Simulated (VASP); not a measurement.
Zr2C: single point with PBE

Crystal: Zr2C.

```
CELL_PARAMETERS angstrom
-1.66784 -2.88911 -0.00020
0.00393 1.92348 -5.38317
4.99957 -2.88682 -0.00419
ATOMIC_POSITIONS crystal
Zr 0.61665 0.23327 0.87201
Zr 0.11665 0.23328 0.37202
Zr 0.88336 0.76673 0.62798
Zr 0.38334 0.76673 0.12799
C 0.99999 0.99999 0.00001
C 0.50001 0.99999 0.50000
```

* Program: VASP 6.6.1
* Task: single point
* Functional: PBE
* Potentials or basis: VASP PAW PBE potentials, release 64 (Zr_sv, C)
* Cutoff: 520 eV
* k mesh: 6 × 6 × 4
* Occupations: gaussian, width 0.2 eV
* Spin: no spin polarisation

```
Pressure               : 0.3 GPa
Largest force          : 0.031 eV/Å
Band gap on the k mesh : zero (band 28 reaches 9.20 eV, above the bottom of band 29 at 8.41 eV)
```

Forces in eV/Å, atoms in the order of the input:
```
Zr   0.006 -0.002 -0.029
Zr   0.005 -0.002 -0.029
Zr  -0.005  0.001  0.030
Zr  -0.006  0.002  0.030
C   -0.001  0.000 -0.001
C    0.000  0.001 -0.001
```

Levels at points of the mesh, in eV from the Fermi level:
```csv
k point,band 26,band 27,band 28,band 29,band 30,band 31
"(0.00, 0.00, 0.00)",-1.44,-0.78,0.21,0.78,0.79,1.13
"(0.50, 0.00, 0.00)",-0.86,-0.66,-0.66,0.31,0.31,1.04
"(0.00, 0.50, 0.00)",-1.09,-0.62,0.02,1.09,1.14,1.15
"(0.50, 0.50, 0.00)",-0.86,-0.66,-0.66,0.31,0.31,1.04
"(0.00, 0.00, 0.50)",-1.33,-0.45,-0.45,0.74,0.74,1.61
"(0.50, 0.00, 0.50)",-1.44,-0.79,-0.63,0.22,1.10,2.62
"(0.00, 0.50, 0.50)",-1.35,-0.69,-0.69,0.19,0.19,1.96
"(0.50, 0.50, 0.50)",-1.44,-0.79,-0.63,0.22,1.10,2.62
```

Wall time 3 min on 1 thread of Intel(R) Xeon(R) 6975P-C (Granite Rapids), on a shared host, peak memory 0.38 GiB.
